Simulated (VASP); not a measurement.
# GaAs (Pmm2) in VASP: notebook, part 2 of 2

VASP 6.6.1.

**3. Single point, PBE (strain -0.0300 x Voigt [0, 1, 0, 0, 0, 0])**

INCAR reads:

```
ALGO = Normal
EDIFF = 1E-6
ENCUT = 520
GGA = PE
ISIF = 2
ISMEAR = 0
LASPH = True
LCHARG = False
LREAL = False
LWAVE = False
NBANDS = 16
NELM = 80
PREC = Accurate
SIGMA = 0.15
```

KPOINTS reads:

```
k-points
0
Gamma
  22 12 22
```

POSCAR reads:

```
GaAs
1.0
    2.6990449059      0.0000000000      0.0000000000
    0.0000000000      5.2858693172      0.0000000000
    0.0000000000      0.0000000000      2.7443774879
Ga As
1 1
Direct
    0.0000000000      0.5000000000      0.8247705927
    0.0000000000      0.0000000000      0.8252294073
```

Potentials or basis: VASP PAW PBE potentials, release 64 (Ga_d, As).

Launch:

```bash
> cat potpaw_PBE.64/Ga_d/POTCAR potpaw_PBE.64/As/POTCAR > POTCAR
> mpirun -np 1 vasp_std > vasp.out
```

OUTCAR:

```text
EDIFF = 1E-6
   ENCUT = 520
   GGA = PE
   ISIF = 2
   ISMEAR = 0
   LASPH = True
   LREAL = False
   NELM = 80
   PREC = Accurate

 ion  position               nearest neighbor table
   1  0.000  0.500  0.825-   2 2.64   2 2.64
   2  0.000  0.000  0.825-   1 2.64   1 2.64

  LATTYP: Found a simple orthorhombic cell.
 ALAT       =     2.6990449059
 B/A-ratio  =     1.0167957865
 C/A-ratio  =     1.9584221462

  Lattice vectors:

 A1 = (  -2.6990449059,   0.0000000000,   0.0000000000)
 A2 = (   0.0000000000,   0.0000000000,   2.7443774879)
 A3 = (   0.0000000000,   5.2858693172,   0.0000000000)

Analysis of symmetry for initial positions (statically):
=====================================================================
 Subroutine PRICEL returns:
 Original cell was already a primitive cell.

 Routine SETGRP: Setting up the symmetry group for a
 simple orthorhombic supercell.

 Subroutine GETGRP returns: Found  4 space group operations
 (whereof  4 operations were pure point group operations)
 out of a pool of  8 trial point group operations.

The static configuration has the point symmetry C_2v.

Analysis of symmetry for dynamics (positions and initial velocities):
=====================================================================
 Subroutine PRICEL returns:
 Original cell was already a primitive cell.

 Routine SETGRP: Setting up the symmetry group for a
 simple orthorhombic supercell.

 Subroutine GETGRP returns: Found  4 space group operations
 (whereof  4 operations were pure point group operations)
 out of a pool of  8 trial point group operations.

The dynamic configuration has the point symmetry C_2v.

 Subroutine INISYM returns: Found  4 space group operations
 (whereof  4 operations are pure point group operations),
 and found     1 'primitive' translations

----------------------------------------------------------------------------------------

                                     Primitive cell

[... 110 lines left out ...]
     AMIX_MAG =   1.60;   BMIX_MAG =  1.00
  volume/ion in A,a.u.               =      19.58       132.11
  Fermi-wavevector in a.u.,A,eV,Ry     =   1.263501  2.387670 21.720809  1.596434
  Thomas-Fermi vector in A             =   2.396854
   LORBIT       =      0    0 simple, 1 ext, 2 COOP (PROOUT), +10 PAW based schemes
   GGA     = PE    functional components
   LHFCALC =     F    Hartree Fock is set to
   AEXX    =    0.0000 exact exchange contribution
   IVDW    =     0    specifies the selected vdW correction
   LEPSILON=     F    determine dielectric tensor
   LRPA    =     F    only Hartree local field effects (RPA)
 non-spin polarized calculation
 Gauss-broadening in eV      SIGMA  =   0.15
  energy-cutoff  :      520.00
  volume of cell :       39.15
 maximum number of plane-waves:      1080
   NGX = 11   NGY = 19   NGZ = 11

 number of electron      18.0000001 magnetization

 Free energy of the ion-electron system (eV)
  ---------------------------------------------------
  ext. energy  EPLUGINS =         0.00000000
  ---------------------------------------------------
  free energy    TOTEN  =        -7.42927401 eV

  energy without entropy =       -7.42114075  energy(sigma->0) =       -7.42520738

 E-fermi :   5.4506     XC(G=0): -10.6123

 val. band max:        5.4443388780   @ k =   0.0909   0.5000   0.1818
 cond. band min:       5.4538394538   @ k =   0.2273   0.4167   0.1818
 fundamental gap:      0.0095005757
 Fermi energy:         5.4506221127

 k-point     1 :       0.0000    0.0000    0.0000
  band No.  band energies     occupation
      1      -9.6818      2.00000
      2      -9.6261      2.00000
      3      -9.2589      2.00000
      4      -9.2441      2.00000
      5      -9.1836      2.00000
      6      -8.3235      2.00000
[... 433 lines left out ...]
      3      -9.3302      2.00000
      4      -9.2651      2.00000
      5      -9.2412      2.00000
      6      -5.0017      2.00000
[... 8 lines left out ...]
     15      19.3861      0.00000
     16      20.1908      0.00000

 [... further k-points ...]

------------------------ aborting loop because EDIFF is reached ----------------------------------------

  FORCE on cell =-STRESS in cart. coord.  units (eV):
  Direction    XX          YY          ZZ          XY          YZ          ZX
  --------------------------------------------------------------------------------------
  -------------------------------------------------------------------------------------
  Total        0.5159086      1.3361336     -0.2394509      0.0000000      0.0000000      0.0000000
  in kB       21.1112035     54.6751651     -9.7984326      0.0000000      0.0000000      0.0000000
  external PRESSURE =      21.9959787 kB  Pullay stress =       0.0000000 kB

 VOLUME and BASIS-vectors are now :
 -----------------------------------------------------------------------------
  energy-cutoff  :      520.00
  volume of cell :       39.15
      direct lattice vectors                 reciprocal lattice vectors
     2.699044906  0.000000000  0.000000000     0.370501431  0.000000000  0.000000000
     0.000000000  5.285869317  0.000000000     0.000000000  0.189183640  0.000000000
     0.000000000  0.000000000  2.744377488     0.000000000  0.000000000  0.364381359

 POSITION                                       TOTAL-FORCE (eV/Angst)
 -----------------------------------------------------------------------------------
      0.00000      2.64293      2.26348         0.000000      0.000000      0.000022
      0.00000      0.00000      2.26474         0.000000      0.000000     -0.000022
 -----------------------------------------------------------------------------------
    total drift:                                0.000000      0.000000     -0.000009

  FREE ENERGIE OF THE ION-ELECTRON SYSTEM (eV)
  ---------------------------------------------------
  free  energy   TOTEN  =        -7.4292740094 eV

  energy  without entropy=       -7.4211407545  energy(sigma->0) =       -7.42520738
```

OSZICAR:

```text
N       E                     dE             d eps       ncg     rms          rms(c)
DAV:   1     0.811622430817E+02    0.81162E+02   -0.85764E+03 32416   0.165E+03
DAV:   2    -0.153603866724E+01   -0.82698E+02   -0.79302E+02 36768   0.323E+02
DAV:   3    -0.736961098842E+01   -0.58336E+01   -0.58006E+01 40096   0.632E+01
DAV:   4    -0.744463079187E+01   -0.75020E-01   -0.75007E-01 39240   0.781E+00
DAV:   5    -0.744554344999E+01   -0.91266E-03   -0.91264E-03 40712   0.808E-01    0.229E+00
DAV:   6    -0.743032036906E+01    0.15223E-01   -0.36381E-02 42848   0.359E+00    0.133E+00
DAV:   7    -0.742909193295E+01    0.12284E-02   -0.13721E-02 41456   0.139E+00    0.192E-01
DAV:   8    -0.742922088904E+01   -0.12896E-03   -0.11814E-03 41760   0.448E-01    0.513E-02
DAV:   9    -0.742926487110E+01   -0.43982E-04   -0.12240E-04 41912   0.137E-01    0.225E-02
DAV:  10    -0.742927393532E+01   -0.90642E-05   -0.19912E-05 40184   0.362E-02    0.327E-03
DAV:  11    -0.742927400942E+01   -0.74100E-07   -0.50759E-07 31136   0.626E-03
   1 F= -.74292740E+01 E0= -.74252074E+01  d E =-.813325E-02
```

Run time: 5 min. Hardware: 1 thread of Intel Xeon Platinum 8259CL at 2.50GHz (Skylake/Cascade Lake), shared host; peak memory 0.71 GiB.

What came out:

| Item | Value |
| --- | --- |
| Free energy | -7.4293 eV |
| Pressure | 2.2 GPa |
| Band gap on the k mesh | zero (band 9 reaches 10.11 eV, above the bottom of band 10 at 3.66 eV) |

Stress tensor (GPa, compression positive):
```
 2.11  0.00  0.00
 0.00  5.47  0.00
 0.00  0.00 -0.98
```

Caveat: the cell differs from its parent crystal (strain -0.0300 x Voigt [0, 1, 0, 0, 0, 0]).

**4. Single point, PBE (strain -0.0200 x Voigt [0, 1, 0, 0, 0, 0])**

INCAR reads:

```
SYSTEM = GaAs
PREC     = Accurate       ! precision mode
ENCUT    = 520            ! plane-wave cutoff, eV
EDIFF    = 1E-6           ! SCF threshold, eV
ISMEAR   = 0              ! smearing method
SIGMA    = 0.15           ! smearing width, eV
LREAL    = .FALSE.        ! projectors in reciprocal space
LASPH    = .TRUE.         ! aspherical terms in the spheres
NELM     = 60             ! most SCF steps
ALGO     = Normal         ! electronic algorithm
ISIF     = 2              ! what is computed and relaxed
LWAVE    = .FALSE.        ! write WAVECAR
LCHARG   = .TRUE.         ! write CHGCAR
GGA      = PE             ! functional
LELF     = .TRUE.         ! ELF
LVHAR    = .TRUE.       
NBANDS   = 16             ! bands
```

KPOINTS reads:

```
regular mesh
0
G
  22 12 22
  0 0 0
```

POSCAR: that of step 3 with these lines changed.

```diff
@@ -3,3 +3,3 @@
     2.6990449059      0.0000000000      0.0000000000
-    0.0000000000      5.2858693172      0.0000000000
+    0.0000000000      5.3403628153      0.0000000000
     0.0000000000      0.0000000000      2.7443774879
```

Launch:

```bash
> cat potpaw_PBE.64/Ga_d/POTCAR potpaw_PBE.64/As/POTCAR > POTCAR
> mpirun -np 1 vasp_std > vasp.out
```

Wall time 5.1 min (1 thread of Intel Xeon Platinum 8259CL at 2.50GHz (Skylake/Cascade Lake), shared host); peak memory 0.7 GiB.

Results (log left out):

```
Free energy            : -7.4406 eV
Pressure               : 1.4 GPa
Band gap on the k mesh : zero (band 9 reaches 10.05 eV, above the bottom of band 10 at 3.51 eV)
```

Stress tensor (GPa, compression positive):
```
 1.90  0.00  0.00
 0.00  3.48  0.00
 0.00  0.00 -1.09
```

Levels at points of the mesh, in eV from the Fermi level:
| k point | band 6 | band 7 | band 8 | band 9 | band 10 | band 11 | band 12 | band 13 |
| --- | --- | --- | --- | --- | --- | --- | --- | --- |
| (0.00, 0.00, 0.00) | -13.71 | -7.79 | -5.64 | 4.66 | 5.23 | 7.15 | 9.25 | 10.17 |
| (0.50, 0.00, 0.00) | -10.39 | -6.06 | -3.35 | -2.70 | -1.73 | 3.46 | 7.01 | 10.22 |
| (0.00, 0.50, 0.00) | -13.54 | -9.67 | -0.73 | 0.55 | 4.85 | 5.42 | 9.50 | 9.57 |
| (0.50, 0.50, 0.00) | -10.30 | -5.65 | -5.56 | -2.99 | 2.49 | 4.10 | 7.15 | 7.63 |
| (0.00, 0.00, 0.50) | -10.65 | -6.03 | -3.63 | -2.90 | -1.73 | 3.39 | 7.38 | 10.02 |
| (0.50, 0.00, 0.50) | -7.18 | -3.50 | -3.24 | -0.19 | 1.32 | 1.39 | 1.54 | 3.18 |
| (0.00, 0.50, 0.50) | -10.56 | -5.81 | -5.60 | -3.03 | 2.27 | 3.87 | 7.52 | 7.60 |
| (0.50, 0.50, 0.50) | -7.15 | -3.20 | -2.94 | -1.83 | 0.27 | 0.47 | 3.79 | 5.30 |

Caveat: the cell differs from its parent crystal (strain -0.0200 x Voigt [0, 1, 0, 0, 0, 0]).

**5. Summary**

```csv
cell,gap on the mesh (eV),pressure (GPa)
"a = 2.699, b = 5.231, c = 2.744 Å, 2 atoms",none,3.0
"a = 2.699, b = 5.286, c = 2.744 Å, 2 atoms",none,2.2
"a = 2.699, b = 5.340, c = 2.744 Å, 2 atoms",none,1.4
```

Alike in all rows: task single point; level PBE; potentials or basis VASP PAW PBE potentials, release 64 (Ga_d, As); no spin polarisation; k mesh 22 × 12 × 22; cutoff (eV) 520; smearing gaussian 0.15 eV.

Absolute energies hang on the potentials; compare differences alone.
